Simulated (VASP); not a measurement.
# ZrCl5 (P-6m2) in VASP: notebook

Runs on ZrCl5. Level: PBE. Tasks: single point.

All numbers are computed with VASP 6.6.1; they aren't measurements. Logs are shortened: lines on timing, memory, paths and dates and some standing lists are left out, and cuts for length are marked.

## 1. The cell of the first run

It takes space group P-6m2 (No. 187, hexagonal). The conventional cell has a = 6.335 Å, b = 6.335 Å, c = 4.525 Å, α = 90.00°, β = 90.00°, γ = 120.00°. Zr (site symmetry -6m2) has 5 Cl at 2.17 to 2.26 Å within 2.9 Å. Cl (site symmetry mm2) has 1 Zr at 2.17 Å and 4 Cl at 2.58 to 2.71 Å within 2.9 Å. Cl (site symmetry -6m2) has 9 Cl at 2.71 to 3.66 Å within 3.7 Å. Within 3.0 Å of Cl (site symmetry -6m2) lie 2 Zr at 2.26 Å.

The cell was generated, and may not be a known phase.

## 2. Single point, PBE

INCAR

```
PREC = Accurate ; ENCUT = 520
EDIFF = 1E-6 ; ISMEAR = 0
SIGMA = 0.1 ; LREAL = F
LASPH = T ; NELM = 60
ALGO = Normal ; ISIF = 2
LWAVE = F ; LCHARG = F
GGA = PE ; NBANDS = 32
```

KPOINTS

```
regular mesh
0
Gamma
  3 3 4
```

POSCAR

```
ZrCl5
1.0
    6.3353168300      0.0000000000      0.0000000000
   -3.1676584200      5.4865453200      0.0000000000
    0.0000000000      0.0000000000      4.5246517700
Zr Cl
1 5
Direct
    0.3333333300      0.6666666700      0.0000000000
    0.1355880700      0.8644119300      0.0000000000
    0.1355880700      0.2711761400      0.0000000000
    0.7288238600      0.8644119300      0.0000000000
    0.0000000000      0.0000000000      0.5000000000
    0.3333333300      0.6666666700      0.5000000000
```

Potentials or basis: VASP PAW PBE potentials, release 64 (Zr_sv, Cl).

The run is started by

```console
$ cat potpaw_PBE.64/Zr_sv/POTCAR potpaw_PBE.64/Cl/POTCAR > POTCAR
$ mpirun -np 1 vasp_std > vasp.out
```

OUTCAR:

```text
PREC = Accurate
   ENCUT = 520
   EDIFF = 1E-6
   ISMEAR = 0
   LREAL = F
   LASPH = T
   NELM = 60
   ISIF = 2
   GGA = PE

 ion  position               nearest neighbor table
   1  0.333  0.667  0.000-   2 2.17   4 2.17   3 2.17   6 2.26   6 2.26
   2  0.136  0.864  0.000-   1 2.17   4 2.58   3 2.58
   3  0.136  0.271  0.000-   1 2.17   4 2.58   2 2.58
   4  0.729  0.864  0.000-   1 2.17   2 2.58   3 2.58
   5  0.000  0.000  0.500-
   6  0.333  0.667  0.500-   1 2.26   1 2.26

  LATTYP: Found a hexagonal cell.
 ALAT       =     6.3353168300
 C/A-ratio  =     0.7141950263

  Lattice vectors:

 A1 = (   6.3353168300,   0.0000000000,   0.0000000000)
 A2 = (  -3.1676584200,   5.4865453200,   0.0000000000)
 A3 = (   0.0000000000,   0.0000000000,   4.5246517700)

Analysis of symmetry for initial positions (statically):
=====================================================================
 Subroutine PRICEL returns:
 Original cell was already a primitive cell.

 Routine SETGRP: Setting up the symmetry group for a
 hexagonal supercell.

 Subroutine GETGRP returns: Found 12 space group operations
 (whereof 12 operations were pure point group operations)
 out of a pool of 24 trial point group operations.

The static configuration has the point symmetry D_3h.

Analysis of symmetry for dynamics (positions and initial velocities):
=====================================================================
 Subroutine PRICEL returns:
 Original cell was already a primitive cell.

 Routine SETGRP: Setting up the symmetry group for a
 hexagonal supercell.

 Subroutine GETGRP returns: Found 12 space group operations
 (whereof 12 operations were pure point group operations)
 out of a pool of 24 trial point group operations.

The dynamic configuration has the point symmetry D_3h.

 Subroutine INISYM returns: Found 12 space group operations
 (whereof 12 operations are pure point group operations),
 and found     1 'primitive' translations

----------------------------------------------------------------------------------------

                                     Primitive cell

  volume of cell :     157.2724

  direct lattice vectors                    reciprocal lattice vectors
     6.335316830  0.000000000  0.000000000     0.157845302  0.091132028  0.000000000
[... 79 lines left out ...]
   LREAL  =      F    real-space projection
   EDIFFG = 0.1E-04   stopping-criterion for IOM
   NSW    =      0    number of steps for IOM
   IBRION =     -1    ionic relax: 0-MD 1-quasi-New 2-CG
   NFREE  =      0    steps in history (QN), initial steepest desc. (CG)
   ISIF   =      2    stress and relaxation
   ISYM   =      2    0-nonsym 1-usesym 2-fastsym
   POTIM  = 0.5000    time-step for ionic-motion
   TEBEG  =    0.0;   TEEND  =   0.0 temperature during run
   PSTRESS=    0.0 pullay stress
   NELECT =      47.0000    total number of electrons
   NUPDOWN=      -1.0000    fix difference up-down
   EMIN   =  10.00;   EMAX   =-10.00  energy-range for DOS
   EFERMI =   0.00;   METHOD = LEGACY
   ISMEAR =     0;   SIGMA  =   0.10  broadening in eV -4-tet -1-fermi 0-gaus
   EFERMI_NEDOS =   21; number of points for ismear=-14 and -15
   IALGO  =     38    algorithm
   IMIX   =      4    mixing-type and parameters
     AMIX     =   0.40;   BMIX     =  1.00
     AMIX_MAG =   1.60;   BMIX_MAG =  1.00
  volume/ion in A,a.u.               =      26.21       176.89
  Fermi-wavevector in a.u.,A,eV,Ry     =   1.094519  2.068341 16.299396  1.197972
  Thomas-Fermi vector in A             =   2.230825
   LORBIT       =      0    0 simple, 1 ext, 2 COOP (PROOUT), +10 PAW based schemes
   GGA     = PE    functional components
   LHFCALC =     F    Hartree Fock is set to
   AEXX    =    0.0000 exact exchange contribution
   IVDW    =     0    specifies the selected vdW correction
   LEPSILON=     F    determine dielectric tensor
   LRPA    =     F    only Hartree local field effects (RPA)
 non-spin polarized calculation
 Gauss-broadening in eV      SIGMA  =   0.10
  energy-cutoff  :      520.00
  volume of cell :      157.27
 maximum number of plane-waves:      4248
 NGX is ok and might be reduce to    48

 number of electron      46.9999993 magnetization

 Free energy of the ion-electron system (eV)
  ---------------------------------------------------
  ext. energy  EPLUGINS =         0.00000000
  ---------------------------------------------------
  free energy    TOTEN  =       -20.07985638 eV

  energy without entropy =      -20.02646012  energy(sigma->0) =      -20.05315825

 E-fermi :   1.9126     XC(G=0):  -7.9440

 val. band max:        1.9076550699   @ k =   0.0000   0.0000   0.5000
 cond. band min:       1.9236979192   @ k =   0.3333   0.3333   0.5000
 fundamental gap:      0.0160428493
 Fermi energy:         1.9126202831

 k-point     1 :       0.0000    0.0000    0.0000
  band No.  band energies     occupation
      1     -46.0167      2.00000
      2     -24.5315      2.00000
      3     -24.5036      2.00000
      4     -24.5036      2.00000
      5     -14.7257      2.00000
      6     -14.0638      2.00000
[... 304 lines left out ...]
     31      10.2243      0.00000
     32      10.5756      0.00000

------------------------ aborting loop because EDIFF is reached ----------------------------------------

  FORCE on cell =-STRESS in cart. coord.  units (eV):
  Direction    XX          YY          ZZ          XY          YZ          ZX
  --------------------------------------------------------------------------------------
  -------------------------------------------------------------------------------------
  Total       23.1785442     23.1785443     29.0572794     -0.0000000     -0.0000000      0.0000000
  in kB      236.1262491    236.1262494    296.0145524     -0.0000002     -0.0000000      0.0000000
  external PRESSURE =     256.0890170 kB  Pullay stress =       0.0000000 kB

 VOLUME and BASIS-vectors are now :
 -----------------------------------------------------------------------------
  energy-cutoff  :      520.00
  volume of cell :      157.27
      direct lattice vectors                 reciprocal lattice vectors
     6.335316830  0.000000000  0.000000000     0.157845302  0.091132028  0.000000000
    -3.167658420  5.486545320  0.000000000     0.000000000  0.182264055  0.000000000
     0.000000000  0.000000000  4.524651770     0.000000000  0.000000000  0.221011483

 POSITION                                       TOTAL-FORCE (eV/Angst)
 -----------------------------------------------------------------------------------
     -0.00000      3.65770      0.00000        -0.000000      0.000000      0.000000
     -1.87917      4.74264      0.00000        -0.251183      0.145021     -0.000000
     -0.00000      1.48782      0.00000         0.000000     -0.290042     -0.000000
      1.87917      4.74264      0.00000         0.251183      0.145021     -0.000000
      0.00000      0.00000      2.26233        -0.000000      0.000000      0.000000
     -0.00000      3.65770      2.26233        -0.000000     -0.000000      0.000000
 -----------------------------------------------------------------------------------
    total drift:                                0.000101     -0.000058     -0.000000

  FREE ENERGIE OF THE ION-ELECTRON SYSTEM (eV)
  ---------------------------------------------------
  free  energy   TOTEN  =       -20.0798563843 eV

  energy  without entropy=      -20.0264601180  energy(sigma->0) =      -20.05315825
```

stdout:

```text
POSCAR found type information on POSCAR ZrCl
 POSCAR found :  2 types and       6 ions
 scaLAPACK will be used
 LDA part: xc-table for (Slater+PW92), standard interpolation
 POSCAR, INCAR and KPOINTS ok, starting setup
 FFT: planning ... GRIDC
 FFT: planning ... GRID_SOFT
 FFT: planning ... GRID
 WAVECAR not read
 entering main loop
```

It took 82 s on 1 thread of Intel Xeon 8259CL, shared host; peak memory 0.28 GiB.

What came out:

```yaml
Free_energy: -20.0799 eV
Pressure: 25.6 GPa
Largest_force: 0.290 eV/Å
Band_gap_on_the_k_mesh: zero (an odd number of electrons rules out a gap without spin polarisation)
```

Forces in eV/Å, atoms in the order of the input:
```
Zr   0.000  0.000  0.000
Cl  -0.251  0.145  0.000
Cl   0.000 -0.290  0.000
Cl   0.251  0.145  0.000
Cl   0.000  0.000  0.000
Cl   0.000  0.000  0.000
```

Levels at points of the mesh, in eV from the Fermi level:
| k point | band 21 | band 22 | band 23 | band 24 | band 25 | band 26 | band 27 | band 28 |
| --- | --- | --- | --- | --- | --- | --- | --- | --- |
| (0.00, 0.00, 0.00) | -1.24 | -1.01 | -1.01 | 0.70 | 2.40 | 2.40 | 4.37 | 4.45 |
| (0.00, 0.00, 0.50) | -1.22 | -0.73 | 0.00 | 0.00 | 4.69 | 4.69 | 5.06 | 5.06 |

Caveat: the k points lie up to 0.38 Å⁻¹ apart, too coarse for converged energies and pressures of a metal; an odd number of electrons without spin polarisation forces a metal; a magnetic or distorted state may lie lower.

## 3. Single point, PBE

This run uses another cell than the first one, of 48.35 Å³/atom.

INCAR

```
ALGO = Normal
EDIFF = 1E-6
ENCUT = 520
GGA = PE
ISIF = 2
ISMEAR = 0
LASPH = True
LCHARG = False
LREAL = False
LWAVE = False
NBANDS = 32
NELM = 60
PREC = Accurate
SIGMA = 0.1
```

KPOINTS

```
k-points
0
Gamma
  3 3 4
```

POSCAR

```
ZrCl5
1.0
    8.0892196187      0.0000000037      0.0000000000
   -4.0446098125      7.0054696847      0.0000000000
    0.0000000000      0.0000000000      5.1196262730
Zr Cl
1 5
Direct
    0.3333333333      0.6666666667      0.0000000000
    0.1664074982      0.8335925018      0.0000000000
    0.1664074982      0.3328149964      0.0000000000
    0.6671850036      0.8335925018      0.0000000000
    0.0000000000      0.0000000000      0.5000000000
    0.3333333333      0.6666666667      0.5000000000
```

Potentials or basis: VASP PAW PBE potentials, release 64 (Zr_sv, Cl).

The run is started by

```console
$ cat potpaw_PBE.64/Zr_sv/POTCAR potpaw_PBE.64/Cl/POTCAR > POTCAR
$ mpirun -np 1 vasp_std > vasp.out
```

It took 3.1 min on 1 thread of Intel Xeon 8259CL, shared host; peak memory 0.37 GiB.

It converged, with:

```yaml
Free_energy: -24.8630 eV
Pressure: 0.0 GPa
Band_gap_on_the_k_mesh: zero (an odd number of electrons rules out a gap without spin polarisation)
```

Forces on the atoms (eV/Å):
```
Zr   0.000  0.000  0.000
Cl  -0.002  0.001  0.000
Cl   0.000 -0.003  0.000
Cl   0.002  0.001  0.000
Cl   0.000  0.000  0.000
Cl   0.000  0.000  0.000
```

Levels at points of the mesh, in eV from the Fermi level:
```tsv
k point	band 20	band 21	band 22	band 23	band 24	band 25	band 26	band 27	band 28	band 29
(0.00, 0.00, 0.00)	-1.35	-1.03	-0.14	-0.14	0.07	2.85	2.85	3.52	4.47	4.47
(0.00, 0.00, 0.50)	-1.01	-1.01	-0.16	0.01	0.01	3.73	3.73	4.40	4.40	6.31
```

Caveat: an odd number of electrons without spin polarisation forces a metal; a magnetic or distorted state may lie lower.
